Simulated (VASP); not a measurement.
# NbP (P6_3/mmc) in VASP: a series of runs

Aim: see how the results for NbP move with the level of theory and the settings. Levels: r2SCAN, PBE. Tasks: single point, relaxation of cell and atoms.

All numbers are computed with VASP 6.6.1; they aren't measurements. Logs are shortened: lines on timing, memory, paths and dates and some standing lists are left out, and cuts for length are marked.

**1. The cell of the first run**

Symmetry: P6_3/mmc, No. 194, hexagonal system. Conventional cell: a = 3.314 Å, b = 3.314 Å, c = 6.723 Å, α = 90.00°, β = 90.00°, γ = 120.00°. Within 3.4 Å of Nb (site symmetry -3m) lie 6 P at 2.55 Å and 8 Nb at 3.31 to 3.36 Å. P (site symmetry -6m2) has 6 Nb at 2.55 Å and 6 P at 3.31 Å within 3.4 Å.

**2. Single point, r2SCAN**

POSCAR

```
NbP
1.0
    3.3144580917     -0.0000000289      0.0000000000
   -1.6572290208      2.8704049216      0.0000000000
    0.0000000000      0.0000000000      6.7227340000
Nb P
2 2
Direct
    0.0000000000      0.0000000000      0.0000000000
    0.0000000000      0.0000000000      0.5000000000
    0.3333333333      0.6666666667      0.2500000000
    0.6666666667      0.3333333333      0.7500000000
```

INCAR.step1

```
SYSTEM = NbP
ALGO     = Normal         ! electronic algorithm
EDIFF    = 1E-4           ! SCF threshold, eV
ENCUT    = 520            ! plane-wave cutoff, eV
GGA      = PE             ! functional
ISMEAR   = 0              ! smearing method
LASPH    = .TRUE.         ! aspherical terms in the spheres
LCHARG   = .FALSE.        ! write CHGCAR
LREAL    = .FALSE.        ! projectors in reciprocal space
LWAVE    = .TRUE.         ! write WAVECAR
NBANDS   = 26             ! bands
NELM     = 100            ! most SCF steps
PREC     = Accurate       ! precision mode
SIGMA    = 0.1            ! smearing width, eV
```

INCAR.step2

```
SYSTEM = NbP
ALGO     = Normal         ! electronic algorithm
EDIFF    = 1E-7           ! SCF threshold, eV
ENCUT    = 520            ! plane-wave cutoff, eV
ISIF     = 2              ! what is computed and relaxed
ISMEAR   = 0              ! smearing method
ISTART   = 1            
LASPH    = .TRUE.         ! aspherical terms in the spheres
LCHARG   = .TRUE.         ! write CHGCAR
LELF     = .TRUE.         ! ELF
LMIXTAU  = .TRUE.       
LREAL    = .FALSE.        ! projectors in reciprocal space
LVHAR    = .TRUE.       
LWAVE    = .FALSE.        ! write WAVECAR
METAGGA  = R2SCAN         ! meta-GGA
NBANDS   = 26             ! bands
NELM     = 100            ! most SCF steps
PREC     = Accurate       ! precision mode
SIGMA    = 0.1            ! smearing width, eV
```

KPOINTS

```
k-points
0
G
  18 18 8
  0 0 0
```

Potentials or basis: VASP PAW PBE potentials, release 64 (Nb_sv, P).

Command:

```sh
cat potpaw_PBE.64/Nb_sv/POTCAR potpaw_PBE.64/P/POTCAR > POTCAR
cp INCAR.step1 INCAR
mpirun -np 1 vasp_std > vasp.out
cp INCAR.step2 INCAR
mpirun -np 1 vasp_std > vasp.out
```

OUTCAR:

```text
SYSTEM = NbP
   EDIFF = 1E-7
   ENCUT = 520
   ISIF = 2
   ISMEAR = 0
   ISTART = 1
   LASPH = .TRUE.
   LREAL = .FALSE.
   METAGGA = R2SCAN
   NELM = 100
   PREC = Accurate

 ion  position               nearest neighbor table
   1  0.000  0.000  0.000-   3 2.55   4 2.55   3 2.55   4 2.55   4 2.55   3 2.55
   2  0.000  0.000  0.500-   3 2.55   4 2.55   3 2.55   4 2.55   4 2.55   3 2.55
   3  0.333  0.667  0.250-   1 2.55   2 2.55   1 2.55   2 2.55   1 2.55   2 2.55
   4  0.667  0.333  0.750-   1 2.55   2 2.55   1 2.55   2 2.55   1 2.55   2 2.55

  LATTYP: Found a hexagonal cell.
 ALAT       =     3.3144580917
 C/A-ratio  =     2.0283056276

  Lattice vectors:

 A1 = (   3.3144580917,  -0.0000000289,   0.0000000000)
 A2 = (  -1.6572290208,   2.8704049216,   0.0000000000)
 A3 = (   0.0000000000,   0.0000000000,   6.7227340000)

Analysis of symmetry for initial positions (statically):
=====================================================================
 Subroutine PRICEL returns:
 Original cell was already a primitive cell.

 Routine SETGRP: Setting up the symmetry group for a
 hexagonal supercell.

 Subroutine GETGRP returns: Found 24 space group operations
 (whereof 12 operations were pure point group operations)
 out of a pool of 24 trial point group operations.

The static configuration has the point symmetry D_3d.
 The point group associated with its full space group is D_6h.

Analysis of symmetry for dynamics (positions and initial velocities):
=====================================================================
 Subroutine PRICEL returns:
 Original cell was already a primitive cell.

 Routine SETGRP: Setting up the symmetry group for a
 hexagonal supercell.

 Subroutine GETGRP returns: Found 24 space group operations
 (whereof 12 operations were pure point group operations)
 out of a pool of 24 trial point group operations.

The dynamic configuration has the point symmetry D_3d.
 The point group associated with its full space group is D_6h.

 Subroutine INISYM returns: Found 24 space group operations
 (whereof 12 operations are pure point group operations),
 and found     1 'primitive' translations

----------------------------------------------------------------------------------------

                                     Primitive cell

  volume of cell :      63.9590

  direct lattice vectors                    reciprocal lattice vectors
     3.314458092 -0.000000029  0.000000000     0.301708447  0.174191450  0.000000000
    -1.657229021  2.870404922  0.000000000     0.000000003  0.348382905  0.000000000
     0.000000000  0.000000000  6.722734000     0.000000000  0.000000000  0.148749006

  length of vectors
     3.314458092  3.314458092  6.722734000     0.348382905  0.348382905  0.148749006

  position of ions in fractional coordinates (direct lattice)
     0.000000000  0.000000000  0.000000000
     0.000000000  0.000000000  0.500000000
     0.333333333  0.666666667  0.250000000
     0.666666667  0.333333333  0.750000000

  ion indices of the primitive-cell ions
   primitive index   ion index
                 1           1
                 2           2
                 3           3
                 4           4

----------------------------------------------------------------------------------------

 KPOINTS: k-points

Automatic generation of k-mesh.
 Grid dimensions read from file:
 generate k-points for:   18   18    8

 Generating k-lattice:

  Cartesian coordinates                     Fractional coordinates (reciprocal lattice)
     0.016761580  0.009677303  0.000000000     0.055555556  0.000000000  0.000000000
     0.000000000  0.019354606  0.000000000     0.000000000  0.055555556  0.000000000
     0.000000000  0.000000000  0.018593626     0.000000000  0.000000000  0.125000000

  Length of vectors
     0.019354606  0.019354606  0.018593626

  Shift w.r.t. Gamma in fractional coordinates (k-lattice)
     0.000000000  0.000000000  0.000000000

 Subroutine IBZKPT returns following result:
 ===========================================

 Found    185 irreducible k-points:

 Following reciprocal coordinates:
            Coordinates               Weight
  0.000000  0.000000  0.000000      1.000000
  0.055556  0.000000  0.000000      6.000000
  0.111111  0.000000  0.000000      6.000000
  0.166667 -0.000000  0.000000      6.000000
  0.222222 -0.000000  0.000000      6.000000
  0.277778 -0.000000  0.000000      6.000000
[... 16 lines left out ...]
  0.333333  0.111111  0.000000     12.000000
  0.388889  0.111111  0.000000     12.000000
 [... further k-points ...]
   k-points           NKPTS =    185   k-points in BZ     NKDIM =    185   number of bands    NBANDS=     26
   number of dos      NEDOS =    301   number of ions     NIONS =      4
   total plane-waves  NPLWV =  39200
   dimension x,y,z NGX =    28 NGY =   28 NGZ =   50
   dimension x,y,z NGXF=    56 NGYF=   56 NGZF=  100
   ions per type =               2   2
   NGX,Y,Z   is equivalent  to a cutoff of  14.04, 14.04, 12.36 a.u.
   NGXF,Y,Z  is equivalent  to a cutoff of  28.09, 28.09, 24.73 a.u.
 SYSTEM =  NbP
   PREC   = accura    normal or accurate (medium, high low for compatibility)
   ISTART =      1    job   : 0-new  1-cont  2-samecut
   ICHARG =      0    charge: 1-file 2-atom 10-const
   ISPIN  =      1    spin polarized calculation?
   LNONCOLLINEAR =      F non collinear calculations
   LSORBIT =      F    spin-orbit coupling
   LASPH  =      T    aspherical Exc in radial PAW
   ENCUT  =  520.0 eV  38.22 Ry    6.18 a.u.   6.16  6.16 12.50*2*pi/ulx,y,z
   NELM   =    100;   NELMIN=  2; NELMDL=  0     # of ELM steps
   EDIFF  = 0.1E-06   stopping-criterion for ELM
   LREAL  =      F    real-space projection
   EDIFFG = 0.1E-05   stopping-criterion for IOM
   NSW    =      0    number of steps for IOM
   IBRION =     -1    ionic relax: 0-MD 1-quasi-New 2-CG
   NFREE  =      0    steps in history (QN), initial steepest desc. (CG)
   ISIF   =      2    stress and relaxation
   ISYM   =      2    0-nonsym 1-usesym 2-fastsym
   POTIM  = 0.5000    time-step for ionic-motion
   TEBEG  =    0.0;   TEEND  =   0.0 temperature during run
   PSTRESS=    0.0 pullay stress
   NELECT =      36.0000    total number of electrons
   NUPDOWN=      -1.0000    fix difference up-down
   EMIN   =  10.00;   EMAX   =-10.00  energy-range for DOS
   EFERMI =   0.00;   METHOD = LEGACY
   ISMEAR =     0;   SIGMA  =   0.10  broadening in eV -4-tet -1-fermi 0-gaus
   EFERMI_NEDOS =   21; number of points for ismear=-14 and -15
   IALGO  =     38    algorithm
   IMIX   =      4    mixing-type and parameters
     AMIX     =   0.40;   BMIX     =  1.00
     AMIX_MAG =   1.60;   BMIX_MAG =  1.00
  volume/ion in A,a.u.               =      15.99       107.90
  Fermi-wavevector in a.u.,A,eV,Ry     =   1.351684  2.554312 24.858514  1.827049
  Thomas-Fermi vector in A             =   2.479085
   LORBIT       =      0    0 simple, 1 ext, 2 COOP (PROOUT), +10 PAW based schemes
   METAGGA = R2SCAN    functional components
   LHFCALC =     F    Hartree Fock is set to
   AEXX    =    0.0000 exact exchange contribution
   IVDW    =     0    specifies the selected vdW correction
   LEPSILON=     F    determine dielectric tensor
   LRPA    =     F    only Hartree local field effects (RPA)
 non-spin polarized calculation
 Gauss-broadening in eV      SIGMA  =   0.10
  energy-cutoff  :      520.00
  volume of cell :       63.96
 maximum number of plane-waves:      1744
 NGX is ok and might be reduce to    28

 number of electron      35.9999997 magnetization

 Free energy of the ion-electron system (eV)
  ---------------------------------------------------
  ext. energy  EPLUGINS =         0.00000000
  ---------------------------------------------------
  free energy    TOTEN  =       -71.76520723 eV

  energy without entropy =      -71.75623785  energy(sigma->0) =      -71.76072254

 E-fermi :  10.7592     XC(G=0): -12.8789

 val. band max:       10.7558154550   @ k =   0.1111   0.0000   0.2500
 cond. band min:      10.7640571218   @ k =   0.1667  -0.0000   0.1250
 fundamental gap:      0.0082416668
 Fermi energy:        10.7592090059

 k-point     1 :       0.0000    0.0000    0.0000
  band No.  band energies     occupation
      1     -46.0611      2.00000
      2     -46.0416      2.00000
      3     -21.6759      2.00000
      4     -21.3726      2.00000
      5     -21.2605      2.00000
      6     -21.2605      2.00000
[... 18 lines left out ...]
     25      16.4175      0.00000
     26      17.6385      0.00000

 k-point     2 :       0.0556    0.0000    0.0000
  band No.  band energies     occupation
      1     -46.0598      2.00000
      2     -46.0404      2.00000
      3     -21.6727      2.00000
      4     -21.3707      2.00000
      5     -21.2738      2.00000
      6     -21.2635      2.00000
[... 18 lines left out ...]
     25      16.5672      0.00000
     26      17.4237      0.00000

 k-point     3 :       0.1111    0.0000    0.0000
  band No.  band energies     occupation
      1     -46.0562      2.00000
      2     -46.0368      2.00000
      3     -21.6636      2.00000
      4     -21.3653      2.00000
      5     -21.3117      2.00000
      6     -21.2826      2.00000
[... 18 lines left out ...]
     25      16.5252      0.00000
     26      17.1351      0.00000

 k-point     4 :       0.1667   -0.0000    0.0000
  band No.  band energies     occupation
      1     -46.0505      2.00000
      2     -46.0314      2.00000
      3     -21.6497      2.00000
      4     -21.3693      2.00000
      5     -21.3571      2.00000
      6     -21.3361      2.00000
[... 18 lines left out ...]
     25      15.9501      0.00000
     26      16.9598      0.00000
[... 496 lines left out ...]
      1     -46.0275      2.00000
      2     -46.0091      2.00000
      3     -21.5947      2.00000
      4     -21.5766      2.00000
      5     -21.5319      2.00000
      6     -21.3582      2.00000
[... 18 lines left out ...]
     25      16.0488      0.00000
     26      17.0585      0.00000

 k-point    23 :       0.3333    0.1111    0.0000
  band No.  band energies     occupation
      1     -46.0222      2.00000
      2     -46.0040      2.00000
      3     -21.6273      2.00000
      4     -21.5780      2.00000
      5     -21.5764      2.00000
      6     -21.3747      2.00000
[... 18 lines left out ...]
     25      16.4502      0.00000
     26      17.0415      0.00000

 k-point    24 :       0.3889    0.1111    0.0000
  band No.  band energies     occupation
      1     -46.0187      2.00000
      2     -46.0007      2.00000
      3     -21.6577      2.00000
      4     -21.6052      2.00000
      5     -21.5697      2.00000
      6     -21.3854      2.00000
[... 18 lines left out ...]
     25      16.6168      0.00000
     26      16.7298      0.00000

 [... further k-points ...]

------------------------ aborting loop because EDIFF is reached ----------------------------------------

  FORCE on cell =-STRESS in cart. coord.  units (eV):
  Direction    XX          YY          ZZ          XY          YZ          ZX
  --------------------------------------------------------------------------------------
  -------------------------------------------------------------------------------------
  Total       -0.1386859     -0.1386859     -0.9456130     -0.0000000      0.0000000     -0.0000000
  in kB       -3.4740909     -3.4740909    -23.6876730     -0.0000000      0.0000000     -0.0000000
  external PRESSURE =     -10.2119516 kB  Pullay stress =       0.0000000 kB

 VOLUME and BASIS-vectors are now :
 -----------------------------------------------------------------------------
  energy-cutoff  :      520.00
  volume of cell :       63.96
      direct lattice vectors                 reciprocal lattice vectors
     3.314458092 -0.000000029  0.000000000     0.301708447  0.174191450  0.000000000
    -1.657229021  2.870404922  0.000000000     0.000000003  0.348382905  0.000000000
     0.000000000  0.000000000  6.722734000     0.000000000  0.000000000  0.148749006

 POSITION                                       TOTAL-FORCE (eV/Angst)
 -----------------------------------------------------------------------------------
      0.00000      0.00000      0.00000         0.000000     -0.000000      0.000000
      0.00000      0.00000      3.36137         0.000000     -0.000000      0.000000
      0.00000      1.91360      1.68068         0.000000     -0.000000      0.000000
      1.65723      0.95680      5.04205        -0.000000      0.000000     -0.000000
 -----------------------------------------------------------------------------------
    total drift:                               -0.000000      0.000000      0.000000

  FREE ENERGIE OF THE ION-ELECTRON SYSTEM (eV)
  ---------------------------------------------------
  free  energy   TOTEN  =       -71.7652072258 eV

  energy  without entropy=      -71.7562378477  energy(sigma->0) =      -71.76072254
```

It took 53 min on 1 thread of Oxide Virtual Turin-like, shared host; peak memory 0.35 GiB.

What came out:

| Property | Result |
| --- | --- |
| Free energy | -71.7652 eV |
| Pressure | -1.0 GPa |
| Band gap on the k mesh | zero (bands 18 and 19 overlap by 0.52 eV) |

Levels at points of the mesh, in eV from the Fermi level:
```
           k point  band 14  band 15  band 16  band 17  band 18  band 19  band 20  band 21  band 22  band 23
(0.00, 0.00, 0.00)    -2.91    -1.26    -0.59    -0.59    -0.09    -0.09     1.22     1.22     1.87     1.87
(0.50, 0.00, 0.00)    -3.57    -2.83    -2.75    -1.43    -0.57     0.76     2.90     3.13     3.27     3.82
(0.00, 0.00, 0.50)    -2.11    -2.11    -2.11     0.26     0.26     0.55     0.55     0.55     0.55     4.26
(0.50, 0.00, 0.50)    -4.07    -2.63    -2.63    -1.58    -1.58     2.96     2.96     3.01     3.01     3.90
```

Caveat: the PAW data sets were made with another functional, which shifts forces and pressure a little.

**3. Relaxation of cell and atoms, PBE**

INCAR

```
SYSTEM = NbP
PREC = Accurate ; ENCUT = 600
EDIFF = 1E-7 ; ISMEAR = 0
SIGMA = 0.1 ; LREAL = .FALSE.
LASPH = .TRUE. ; NELM = 80
ALGO = Fast ; ISIF = 3
LWAVE = .FALSE. ; LCHARG = .FALSE.
GGA = PE ; IBRION = 2
NSW = 100 ; EDIFFG = -0.01
```

KPOINTS

```
regular mesh
0
G
  18 18 8
  0 0 0
```

POSCAR

```
NbP
1.0
    3.3144581000      0.0000000000      0.0000000000
   -1.6572290000      2.8704049000      0.0000000000
    0.0000000000      0.0000000000      6.7227340000
Nb P
2 2
Direct
    0.0000000000      0.0000000000      0.0000000000
    0.0000000000      0.0000000000      0.5000000000
    0.3333333000      0.6666667000      0.2500000000
    0.6666667000      0.3333333000      0.7500000000
```

Potentials or basis: VASP PAW PBE potentials, release 64 (Nb_sv, P).

Command:

```sh
cat potpaw_PBE.64/Nb_sv/POTCAR potpaw_PBE.64/P/POTCAR > POTCAR
mpirun -np 1 vasp_std > vasp.out
```

Run time: 57 min. Hardware: 1 thread of Oxide Virtual Turin-like, shared host; peak memory 0.39 GiB.

Results (log left out):

| Quantity | Value |
| --- | --- |
| Free energy | -35.0879 eV |
| Relaxed volume | 15.96 Å³/atom |
| Relaxed cell | a = 3.312 Å, b = 3.312 Å, c = 6.718 Å, α = 90.00°, β = 90.00°, γ = 120.00° |
| Space group after relaxing (to 0.1 Å) | P6_3/mmc (No. 194) |
| Energy gained by relaxing | 0.0 meV/atom |
| Ionic steps | 3 |
| Pressure after relaxing | 0.0 GPa |
| Band gap on the k mesh | zero (bands 18 and 19 overlap by 0.52 eV) |

Stress tensor (GPa, compression positive):
```
-0.02  0.00  0.00
 0.00 -0.02  0.00
 0.00  0.00  0.06
```

Step by step:
```csv
step,energy change (eV),largest force (eV/Å),pressure (GPa),volume (Å³)
1,0.0000,0.0000,-0.36,63.96
2,0.0003,0.0000,0.63,63.62
3,-0.0001,0.0000,0.01,63.84
```

Final structure:
```
Nb P
1.0
     3.31239    0.00000    0.00000
    -1.65619    2.86861    0.00000
     0.00000    0.00000    6.71815
Nb P
2 2
Direct
  0.00000 0.00000 0.00000
  0.00000 0.00000 0.50000
  0.33333 0.66667 0.25000
  0.66667 0.33333 0.75000
```

Levels at points of the mesh, in eV from the Fermi level:
| k point | band 14 | band 15 | band 16 | band 17 | band 18 | band 19 | band 20 | band 21 | band 22 |
| --- | --- | --- | --- | --- | --- | --- | --- | --- | --- |
| (0.00, 0.00, 0.00) | -2.71 | -1.06 | -0.57 | -0.57 | -0.08 | -0.08 | 1.27 | 1.27 | 1.81 |
| (0.50, 0.00, 0.00) | -3.32 | -2.67 | -2.54 | -1.37 | -0.42 | 0.76 | 2.76 | 2.98 | 3.06 |
| (0.00, 0.00, 0.50) | -1.96 | -1.96 | -1.96 | 0.23 | 0.23 | 0.54 | 0.54 | 0.54 | 0.54 |
| (0.50, 0.00, 0.50) | -3.77 | -2.42 | -2.42 | -1.50 | -1.50 | 2.78 | 2.78 | 2.86 | 2.86 |
